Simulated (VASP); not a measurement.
# MoS2 (P6_3/mmc) in VASP: single point with PBEsol

Aim: the single point of MoS2 with PBEsol.

All numbers are computed with VASP 6.6.1; they aren't measurements. Logs are shortened: lines on timing, memory, paths and dates and some standing lists are left out, and cuts for length are marked.

### 1 The cell of the first run

The structure is hexagonal, space group P6_3/mmc (No. 194). The conventional cell has a = 3.169 Å, b = 3.169 Å, c = 12.324 Å, α = 90.00°, β = 90.00°, γ = 120.00°. Mo (site symmetry -6m2) has 6 S at 2.41 Å and 6 Mo at 3.17 Å within 3.2 Å. S (site symmetry 3m) has 3 Mo at 2.41 Å and 7 S at 3.13 to 3.17 Å within 3.2 Å.

### 2 Single point, PBEsol

INCAR reads:

```
PREC = Accurate ; ENCUT = 500
EDIFF = 1E-6 ; ISMEAR = 0
SIGMA = 0.05 ; LREAL = False
LASPH = True ; NELM = 120
ALGO = Normal ; ISIF = 2
LWAVE = False ; LCHARG = True
GGA = PS ; LELF = True
LVHAR = True ; NELECT = 51.8
NBANDS = 35 ; GGA_COMPAT = False
```

KPOINTS reads:

```
regular mesh
0
Gamma
  9 9 2
```

POSCAR reads:

```
MoS2
1.0
    3.1690000000      0.0000000000      0.0000000000
   -1.5845000000      2.7444345046      0.0000000000
    0.0000000000      0.0000000000     12.3240000000
Mo S
2 4
Direct
    0.3333333333      0.6666666667      0.2500000000
    0.6666666667      0.3333333333      0.7500000000
    0.3333333333      0.6666666667      0.6230000000
    0.6666666667      0.3333333333      0.1230000000
    0.3333333333      0.6666666667      0.8770000000
    0.6666666667      0.3333333333      0.3770000000
```

Potentials or basis: VASP PAW PBE potentials, release 64 (Mo_sv, S).

Command:

```sh
> cat potpaw_PBE.64/Mo_sv/POTCAR potpaw_PBE.64/S/POTCAR > POTCAR
> mpirun -np 1 vasp_std > vasp.out
```

OUTCAR:

```text
PREC = Accurate
   ENCUT = 500
   EDIFF = 1E-6
   ISMEAR = 0
   LREAL = False
   LASPH = True
   NELM = 120
   ISIF = 2
   GGA = PS
   NELECT = 51.8

 ion  position               nearest neighbor table
   1  0.333  0.667  0.250-   4 2.41   6 2.41   4 2.41   6 2.41   4 2.41   6 2.41
   2  0.667  0.333  0.750-   3 2.41   5 2.41   3 2.41   5 2.41   3 2.41   5 2.41
   3  0.333  0.667  0.623-   2 2.41   2 2.41   2 2.41
   4  0.667  0.333  0.123-   1 2.41   1 2.41   1 2.41
   5  0.333  0.667  0.877-   2 2.41   2 2.41   2 2.41
   6  0.667  0.333  0.377-   1 2.41   1 2.41   1 2.41

  LATTYP: Found a hexagonal cell.
 ALAT       =     3.1690000000
 C/A-ratio  =     3.8889239508

  Lattice vectors:

 A1 = (   3.1690000000,   0.0000000000,   0.0000000000)
 A2 = (  -1.5845000000,   2.7444345046,   0.0000000000)
 A3 = (   0.0000000000,   0.0000000000,  12.3240000000)

Analysis of symmetry for initial positions (statically):
=====================================================================
 Subroutine PRICEL returns:
 Original cell was already a primitive cell.

 Routine SETGRP: Setting up the symmetry group for a
 hexagonal supercell.

 Subroutine GETGRP returns: Found 24 space group operations
 (whereof 12 operations were pure point group operations)
 out of a pool of 24 trial point group operations.

The static configuration has the point symmetry D_3d.
 The point group associated with its full space group is D_6h.

Analysis of symmetry for dynamics (positions and initial velocities):
=====================================================================
 Subroutine PRICEL returns:
 Original cell was already a primitive cell.

 Routine SETGRP: Setting up the symmetry group for a
 hexagonal supercell.

 Subroutine GETGRP returns: Found 24 space group operations
 (whereof 12 operations were pure point group operations)
 out of a pool of 24 trial point group operations.

The dynamic configuration has the point symmetry D_3d.
 The point group associated with its full space group is D_6h.

 Subroutine INISYM returns: Found 24 space group operations
 (whereof 12 operations are pure point group operations),
 and found     1 'primitive' translations

----------------------------------------------------------------------------------------

                                     Primitive cell

  volume of cell :     107.1832

  direct lattice vectors                    reciprocal lattice vectors
     3.169000000  0.000000000  0.000000000     0.315556958  0.182186895  0.000000000
    -1.584500000  2.744434505  0.000000000     0.000000000  0.364373789  0.000000000
     0.000000000  0.000000000 12.324000000     0.000000000  0.000000000  0.081142486

  length of vectors
     3.169000000  3.169000000 12.324000000     0.364373789  0.364373789  0.081142486

  position of ions in fractional coordinates (direct lattice)
     0.333333333  0.666666667  0.250000000
     0.666666667  0.333333333  0.750000000
     0.333333333  0.666666667  0.623000000
     0.666666667  0.333333333  0.123000000
     0.333333333  0.666666667  0.877000000
     0.666666667  0.333333333  0.377000000

  ion indices of the primitive-cell ions
   primitive index   ion index
                 1           1
                 2           2
                 3           3
                 4           4
                 5           5
                 6           6

----------------------------------------------------------------------------------------

 KPOINTS: regular mesh

Automatic generation of k-mesh.
 Grid dimensions read from file:
 generate k-points for:    9    9    2

 Generating k-lattice:

  Cartesian coordinates                     Fractional coordinates (reciprocal lattice)
     0.035061884  0.020242988  0.000000000     0.111111111  0.000000000  0.000000000
     0.000000000  0.040485977  0.000000000     0.000000000  0.111111111  0.000000000
     0.000000000  0.000000000  0.040571243     0.000000000  0.000000000  0.500000000

  Length of vectors
     0.040485977  0.040485977  0.040571243

  Shift w.r.t. Gamma in fractional coordinates (k-lattice)
     0.000000000  0.000000000  0.000000000

 Subroutine IBZKPT returns following result:
 ===========================================

 Found     24 irreducible k-points:

 Following reciprocal coordinates:
            Coordinates               Weight
  0.000000  0.000000  0.000000      1.000000
  0.111111  0.000000  0.000000      6.000000
  0.222222  0.000000  0.000000      6.000000
  0.333333  0.000000  0.000000      6.000000
  0.444444  0.000000  0.000000      6.000000
  0.111111  0.111111  0.000000      6.000000
[... 16 lines left out ...]
  0.333333  0.222222  0.500000     12.000000
  0.333333  0.333333  0.500000      2.000000
   k-points           NKPTS =     24   k-points in BZ     NKDIM =     24   number of bands    NBANDS=     35
   number of dos      NEDOS =    301   number of ions     NIONS =      6
   total plane-waves  NPLWV =  51840
   dimension x,y,z NGX =    24 NGY =   24 NGZ =   90
   dimension x,y,z NGXF=    48 NGYF=   48 NGZF=  180
   ions per type =               2   4
   NGX,Y,Z   is equivalent  to a cutoff of  12.59, 12.59, 12.14 a.u.
   NGXF,Y,Z  is equivalent  to a cutoff of  25.18, 25.18, 24.28 a.u.
 SYSTEM =  unknown system
   PREC   = accura    normal or accurate (medium, high low for compatibility)
   ISTART =      0    job   : 0-new  1-cont  2-samecut
   ICHARG =      2    charge: 1-file 2-atom 10-const
   ISPIN  =      1    spin polarized calculation?
   LNONCOLLINEAR =      F non collinear calculations
   LSORBIT =      F    spin-orbit coupling
   LASPH  =      T    aspherical Exc in radial PAW
   ENCUT  =  500.0 eV  36.75 Ry    6.06 a.u.   5.78  5.78 22.47*2*pi/ulx,y,z
   NELM   =    120;   NELMIN=  2; NELMDL= -5     # of ELM steps
   EDIFF  = 0.1E-05   stopping-criterion for ELM
   LREAL  =      F    real-space projection
   EDIFFG = 0.1E-04   stopping-criterion for IOM
   NSW    =      0    number of steps for IOM
   IBRION =     -1    ionic relax: 0-MD 1-quasi-New 2-CG
   NFREE  =      0    steps in history (QN), initial steepest desc. (CG)
   ISIF   =      2    stress and relaxation
   ISYM   =      2    0-nonsym 1-usesym 2-fastsym
   POTIM  = 0.5000    time-step for ionic-motion
   TEBEG  =    0.0;   TEEND  =   0.0 temperature during run
   PSTRESS=    0.0 pullay stress
   NELECT =      51.8000    total number of electrons
   NUPDOWN=      -1.0000    fix difference up-down
   EMIN   =  10.00;   EMAX   =-10.00  energy-range for DOS
   EFERMI =   0.00;   METHOD = LEGACY
   ISMEAR =     0;   SIGMA  =   0.05  broadening in eV -4-tet -1-fermi 0-gaus
   EFERMI_NEDOS =   21; number of points for ismear=-14 and -15
   IALGO  =     38    algorithm
   IMIX   =      4    mixing-type and parameters
     AMIX     =   0.40;   BMIX     =  1.00
     AMIX_MAG =   1.60;   BMIX_MAG =  1.00
  volume/ion in A,a.u.               =      17.86       120.55
  Fermi-wavevector in a.u.,A,eV,Ry     =   1.284722  2.427772 22.456559  1.650511
  Thomas-Fermi vector in A             =   2.416899
   LORBIT       =      0    0 simple, 1 ext, 2 COOP (PROOUT), +10 PAW based schemes
   GGA     = PS    functional components
   LHFCALC =     F    Hartree Fock is set to
   AEXX    =    0.0000 exact exchange contribution
   IVDW    =     0    specifies the selected vdW correction
   LEPSILON=     F    determine dielectric tensor
   LRPA    =     F    only Hartree local field effects (RPA)
 non-spin polarized calculation
 Gauss-broadening in eV      SIGMA  =   0.05
  energy-cutoff  :      500.00
  volume of cell :      107.18
 maximum number of plane-waves:      2739
 NGX is ok and might be reduce to    24

 number of electron      51.7999990 magnetization

 Free energy of the ion-electron system (eV)
  ---------------------------------------------------
  ext. energy  EPLUGINS =         0.00000000
  ---------------------------------------------------
  free energy    TOTEN  =       -48.28078732 eV

  energy without entropy =      -48.27873792  energy(sigma->0) =      -48.27976262

 E-fermi :   6.8664     XC(G=0): -10.9717

 val. band max:        6.7841592276   @ k =   0.3333   0.3333   0.0000
 cond. band min:       6.8751866711   @ k =   0.1111   0.0000   0.5000
 fundamental gap:      0.0910274435
 Fermi energy:         6.8663809534

 k-point     1 :       0.0000    0.0000    0.0000
  band No.  band energies     occupation
      1     -54.0739      2.00000
      2     -54.0739      2.00000
      3     -28.2753      2.00000
      4     -28.2752      2.00000
      5     -28.0177      2.00000
      6     -28.0177      2.00000
[... 27 lines left out ...]
     34       9.8532      0.00000
     35      12.8820      0.00000

 k-point     2 :       0.1111    0.0000    0.0000
  band No.  band energies     occupation
      1     -54.0692      2.00000
      2     -54.0692      2.00000
      3     -28.2662      2.00000
      4     -28.2661      2.00000
      5     -28.0646      2.00000
      6     -28.0646      2.00000
[... 27 lines left out ...]
     34       9.8580      0.00000
     35      13.7047      0.00000

 k-point     3 :       0.2222    0.0000    0.0000
  band No.  band energies     occupation
      1     -54.0574      2.00000
      2     -54.0574      2.00000
      3     -28.2429      2.00000
      4     -28.2429      2.00000
      5     -28.1817      2.00000
      6     -28.1817      2.00000
[... 27 lines left out ...]
     34      10.4973      0.00000
     35      14.7362      0.00000
[... 723 lines left out ...]
 k-point    23 :       0.3333    0.2222    0.5000
  band No.  band energies     occupation
      1     -54.0313      2.00000
      2     -54.0313      2.00000
      3     -28.3498      2.00000
      4     -28.3498      2.00000
      5     -28.2000      2.00000
      6     -28.2000      2.00000
[... 27 lines left out ...]
     34      11.3671      0.00000
     35      13.9019      0.00000

 k-point    24 :       0.3333    0.3333    0.5000
  band No.  band energies     occupation
      1     -54.0289      2.00000
      2     -54.0289      2.00000
      3     -28.3114      2.00000
      4     -28.3114      2.00000
      5     -28.2670      2.00000
      6     -28.2670      2.00000
[... 27 lines left out ...]
     34      11.5496      0.00000
     35      14.0362      0.00000

------------------------ aborting loop because EDIFF is reached ----------------------------------------

  FORCE on cell =-STRESS in cart. coord.  units (eV):
  Direction    XX          YY          ZZ          XY          YZ          ZX
  --------------------------------------------------------------------------------------
  -------------------------------------------------------------------------------------
  Total       -4.3207192     -4.3207192     -5.3389472      0.0000000     -0.0000000      0.0000000
  in kB      -64.5862138    -64.5862138    -79.8067104      0.0000000     -0.0000000      0.0000000
  external PRESSURE =     -69.6597127 kB  Pullay stress =       0.0000000 kB

 VOLUME and BASIS-vectors are now :
 -----------------------------------------------------------------------------
  energy-cutoff  :      500.00
  volume of cell :      107.18
      direct lattice vectors                 reciprocal lattice vectors
     3.169000000  0.000000000  0.000000000     0.315556958  0.182186895  0.000000000
    -1.584500000  2.744434505  0.000000000     0.000000000  0.364373789  0.000000000
     0.000000000  0.000000000 12.324000000     0.000000000  0.000000000  0.081142486

 POSITION                                       TOTAL-FORCE (eV/Angst)
 -----------------------------------------------------------------------------------
     -0.00000      1.82962      3.08100         0.000000     -0.000000     -0.000000
      1.58450      0.91481      9.24300        -0.000000      0.000000     -0.000000
     -0.00000      1.82962      7.67785         0.000000     -0.000000      0.412939
      1.58450      0.91481      1.51585        -0.000000      0.000000      0.412939
     -0.00000      1.82962     10.80815         0.000000     -0.000000     -0.412939
      1.58450      0.91481      4.64615         0.000000      0.000000     -0.412939
 -----------------------------------------------------------------------------------
    total drift:                               -0.000000      0.000000     -0.000000

  FREE ENERGIE OF THE ION-ELECTRON SYSTEM (eV)
  ---------------------------------------------------
  free  energy   TOTEN  =       -48.2807873198 eV

  energy  without entropy=      -48.2787379169  energy(sigma->0) =      -48.27976262
```

Run time: 94 s. Hardware: 1 thread of Intel Xeon (Emerald Rapids), shared host; peak memory 0.25 GiB.

What came out:

```yaml
Free_energy: -48.2808 eV
Largest_force: 0.413 eV/Å
```

Forces on the atoms (eV/Å):
```
Mo   0.000  0.000  0.000
Mo   0.000  0.000  0.000
S    0.000  0.000  0.413
S    0.000  0.000  0.413
S    0.000  0.000 -0.413
S    0.000  0.000 -0.413
```

Caveat: the cell carries a net charge on a neutralising background, which shifts energy and pressure; the cell is charged against a uniform background, so pressure and absolute levels hang on convention; the PAW data sets were made with another functional, which shifts forces and pressure a little; this functional lacks dispersion, which binds layers or chains, so the pressure and a relaxed spacing across them are unreliable.
